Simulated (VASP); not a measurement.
Input of a VASP 6.6.1 run:

File POSCAR:

```
MgSi15C15
1.0
    6.1879230300      0.0000000600      0.0000000000
   -3.0939615600      5.3588985100      0.0000000000
    0.0000000000      0.0000000000     10.1287833600
Si Mg C
15 1 15
Direct
    0.3313374600      0.1718269900      0.9304615200
   -0.0128768400     -0.0301863500      0.6835936500
   -0.0041279400      0.0067267700      0.1860453900
    0.3400070800      0.6675463700      0.9357855500
    0.1296816300      0.8098259200      0.4432495700
    0.0157635000      0.4899308600      0.6890815700
    0.0021023800      0.4988588200      0.1909022000
    0.8338674500      0.1622777500      0.9363278400
    0.6930995800      0.3750264500      0.4438549000
    0.5032382900      0.0019730500      0.6851682500
    0.4871039800      0.0135176500      0.1838686200
    0.8415931800      0.6620589800      0.9425882600
    0.6102785000      0.8555822400      0.4169226400
    0.5396428900      0.5203503100      0.6798323000
    0.4923569700      0.5021664400      0.1852308800
    0.2038794200      0.2957527200      0.4533125900
    0.3378839900      0.1725593400      0.7384322500
    0.1657091800      0.3326744400      0.2464056400
   -0.0000614900     -0.0020630400     -0.0011101300
    0.3523812000      0.6669590900      0.7461852600
    0.1531502000      0.8349391600      0.2528002200
    0.0153915700      0.4895320400      0.5087280900
    0.0050893200      0.4958185700      0.0023387600
    0.8359696000      0.1522342800      0.7470695800
    0.6677617500      0.3492876400      0.2529055100
    0.4802458900      0.0279187300      0.5001435100
    0.4957524800      0.0051634000     -0.0044138300
    0.8545363300      0.6541319100      0.7607415000
    0.6505469600      0.8438919800      0.2387170100
    0.7729884200      0.7397262100      0.5152021800
    0.5048258200      0.5014831700     -0.0016704600
```

File INCAR.step1:

```
  PREC = Accurate
  ENCUT = 580
  ISMEAR = -1
  SIGMA = 0.01
  LREAL = Auto
  LASPH = True
  NELM = 120
  NBANDS = 82
  GGA = PE
  ALGO = Normal
  EDIFF = 1E-5
  LWAVE = True
  LCHARG = False
  GGA_COMPAT = False
```

INCAR.step2

```
  PREC = Accurate
  ENCUT = 580
  EDIFF = 1E-6
  ISMEAR = -1
  SIGMA = 0.01
  LREAL = Auto
  LASPH = True
  NELM = 120
  ALGO = Normal
  ISIF = 2
  LWAVE = False
  LCHARG = False
  METAGGA = R2SCAN
  LMIXTAU = True
  NBANDS = 82
  ISTART = 1
  GGA_COMPAT = False
```

The input KPOINTS:

```
Automatic mesh
0
Gamma
  1 1 1
  0.25 0.25 0.25
```

Potentials or basis: VASP PAW PBE potentials, release 64 (Si, Mg, C).

Command:

```sh
$ cat potpaw_PBE.64/Si/POTCAR potpaw_PBE.64/Mg/POTCAR potpaw_PBE.64/C/POTCAR > POTCAR
$ cp INCAR.step1 INCAR
$ mpirun -np 1 vasp_std > vasp.out
$ cp INCAR.step2 INCAR
$ mpirun -np 1 vasp_std > vasp.out
```

Q: Predict the band gap on the k mesh.

A: 0.48 eV.

Q: Predict the largest force.

A: 0.922 eV/Å.

Q: Estimate the pressure.

A: -3.8 GPa.

Forces in eV/Å, atoms in the order of the input:
```
Si  -0.065  0.040  0.198
Si   0.128 -0.234  0.215
Si  -0.139  0.222  0.082
Si  -0.030  0.002  0.070
Si   0.680 -0.584  0.215
Si  -0.022 -0.015 -0.270
Si   0.086 -0.013 -0.053
Si  -0.051  0.023  0.065
Si   0.837 -0.364  0.117
Si   0.038 -0.098 -0.145
Si   0.085  0.019  0.031
Si  -0.135  0.016 -0.106
Si   0.112  0.171 -0.021
Si   0.226  0.112  0.400
Si  -0.285 -0.064  0.020
Mg  -0.411  0.246 -0.315
C   -0.170 -0.144  0.041
C    0.256 -0.096 -0.120
C    0.100 -0.056 -0.055
C   -0.209  0.147 -0.085
C    0.017 -0.022 -0.035
C   -0.384  0.204 -0.127
C    0.070  0.065 -0.064
C   -0.118  0.304 -0.092
C   -0.102 -0.159 -0.038
C   -0.082 -0.025  0.012
C    0.043 -0.004  0.009
C   -0.247  0.012  0.158
C    0.172  0.125  0.100
C   -0.423  0.181 -0.174
C    0.022 -0.012 -0.031
```

Caveat: the k points lie up to 0.59 Å⁻¹ apart; semilocal functionals underestimate gaps, and a narrow one can read as zero; the PAW data sets were made with another functional, which shifts forces and pressure a little.

The r2SCAN single point behind this (31 atoms in its input) took 33 min of wall time on one MPI rank of Intel Xeon 8259CL. The host was shared with other jobs, which can slow a run.
